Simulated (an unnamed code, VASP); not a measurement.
One calculation of MgSi2N2, two programs

```
Mg Si N
1.0
     3.03831    1.75417    2.38123
    -3.03831    1.75417    2.38123
     0.00000   -3.50834    2.38123
Mg Si N
1 2 2
Direct
  0.00000 0.00000 0.00000
  0.59840 0.59840 0.59840
  0.40160 0.40160 0.40160
  0.24748 0.24748 0.24748
  0.75252 0.75252 0.75252
```

Alike in both runs: task relaxation of cell and atoms; functional PBE; k mesh 6 × 6 × 6; occupations gaussian, width 0.1 eV; no spin polarisation.

```csv
,VASP,unnamed code
version,VASP 6.6.1,unnamed code
potentials or method,"VASP PAW PBE potentials, release 64 (Mg_sv, Si, N), cutoff 750 eV","scalar-relativistic, plane waves, PAW"
valence electrons in the cell,28,28
```

```tsv
	VASP	unnamed code	unnamed code less VASP
gap on the k mesh at the Fermi level, each at its own relaxed structure (eV)	1.04	1.64	+0.592
relaxed volume (Å³/atom)	18.96	20.72	+1.763
relaxed length of the cell vector where the two differ most in proportion (Å)	4.703	4.841	+0.1383
```

Noted on VASP's run: the volume moved by over 15 %.

Run times:

|  | VASP | unnamed code |
| --- | --- | --- |
| wall time | not given | 127 s |
| run on | 1 core | 1 thread |
| processor | Intel Xeon 6975P-C (Granite Rapids) | AMD EPYC (Zen 3) |
| launch command | `mpirun -np 1 vasp_std > vasp.out` | `dft run input.yaml --threads 1 --pin off --max-ram 2560MiB --backend cpu --events-out ev --progress --plain --runs-dir out` |

Each run was timed once on a host shared with other jobs, which can slow it. The unnamed code's time covers its whole relaxation, of 20 steps. The unnamed code was a development build.
